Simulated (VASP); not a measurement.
A run of VASP 6.6.1 is set up as follows.

The input INCAR:

```
PREC     = Accurate       # precision mode
ENCUT    = 500            # plane-wave cutoff, eV
EDIFF    = 1E-7           # SCF threshold, eV
ISMEAR   = 0              # smearing method
SIGMA    = 0.1            # smearing width, eV
LREAL    = F              # projectors in reciprocal space
LASPH    = T              # aspherical terms in the spheres
NELM     = 120            # most SCF steps
ALGO     = Normal         # electronic algorithm
ISIF     = 3              # what is computed and relaxed
LWAVE    = F              # write WAVECAR
LCHARG   = F              # write CHGCAR
GGA      = PS             # functional
IBRION   = 2              # ionic algorithm
NSW      = 70             # ionic steps
EDIFFG   = -0.004         # ionic threshold
PSTRESS  = 2000.0       
GGA_COMPAT= F            
NELMIN   = 4
```

Contents of KPOINTS:

```
Automatic mesh
0
Gamma
  24 24 24
```

POSCAR

```
P
1.0
   -1.2448394517      1.2448394517      1.2448394517
    1.2448394517     -1.2448394517      1.2448394517
    1.2448394517      1.2448394517     -1.2448394517
P
1
Direct
    0.0000000000      0.0000000000      0.0000000000
```

Potentials or basis: VASP PAW PBE potentials, release 64 (P).

Run with:

```console
$ cat potpaw_PBE.64/P/POTCAR > POTCAR
$ mpirun -np 1 vasp_std > vasp.out
```

Problem. Predict the relaxed volume.

Solution. 7.71 Å³/atom.

Problem. What does it give for the band gap on the k mesh?

Solution. Zero (an odd number of electrons rules out a gap without spin polarisation).

Problem. Predict the relaxed cell.

Solution. a = 2.156 Å, b = 2.156 Å, c = 2.156 Å, α = 109.47°, β = 109.47°, γ = 109.47°.

Problem. Predict the space group after relaxing (to 0.1 Å).

Solution. Im-3m (No. 229).

Final structure:
```
P
1.0
    -1.24466    1.24466    1.24466
     1.24466   -1.24466    1.24466
     1.24466    1.24466   -1.24466
P
1
Direct
  0.00000 0.00000 0.00000
```

Caveat: the cell is relaxed towards a set pressure, so the run minimises the enthalpy, not the energy; the PAW data sets were made with another functional, which shifts forces and pressure a little; an odd number of electrons without spin polarisation forces a metal; a magnetic or distorted state may lie lower.

Time and hardware: the PBEsol cell relaxation behind this took 9.1 s on one MPI rank of Intel Xeon 8481C. The host was shared with other jobs.
